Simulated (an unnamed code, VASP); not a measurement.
# One calculation of K3Zr2S, two programs

```xyz
6
Lattice="6.4676 0.0000 0.0000 -3.2338 5.6011 0.0000 0.0000 0.0000 4.2821" Properties=species:S:1:pos:R:3 pbc="T T T"
K     3.2338    0.0000    2.1410
K    -1.6169    2.8005    2.1410
K     1.6169    2.8005    2.1410
Zr    3.2338    1.8670    0.0000
Zr    0.0000    3.7340    0.0000
S     0.0000    0.0000    0.0000
```

Change from the starting cell: species swapped into the CeSi2Ir3 type (P6/mmm, No. 191).

Alike in both runs: task relaxation of cell and atoms; functional PBE; k mesh 3 × 3 × 4; occupations gaussian, width 0.1 eV; no spin polarisation.

```csv
,VASP,unnamed code
version,VASP 6.6.1,unnamed code
potentials or method,"VASP PAW PBE potentials, release 64 (K_sv, Zr_sv, S), cutoff 600 eV","scalar-relativistic, plane waves, PAW"
valence electrons in the cell,57,57
```

|  | VASP | unnamed code | unnamed code less VASP |
| --- | --- | --- | --- |
| gap on the k mesh at the Fermi level, each at its own relaxed structure (eV) | none | none | - |
| relaxed volume (Å³/atom) | 31.77 | 31.78 | +0.012 |
| relaxed length of the cell vector where the two differ most in proportion (Å) | 6.592 | 6.609 | +0.0170 |

A gap of «none» marks a metal or a gap that the smearing closes.

The k mesh is coarse, so the values compare programs but aren't converged. Noted on VASP's run: the volume moved by over 15 %.

How long it took:

- unnamed code: 44 s of wall time on 1 thread of an Arm Neoverse V2, started by `dft run input.yaml --threads 1 --pin off --max-ram 2560MiB --backend cpu --events-out ev --progress --plain --runs-dir out`.

Each time is that of a single run on a host shared with other jobs, which can slow it. The unnamed code's time covers its whole relaxation, of 15 steps. The unnamed code was a development build. These times show the scale of the cost.
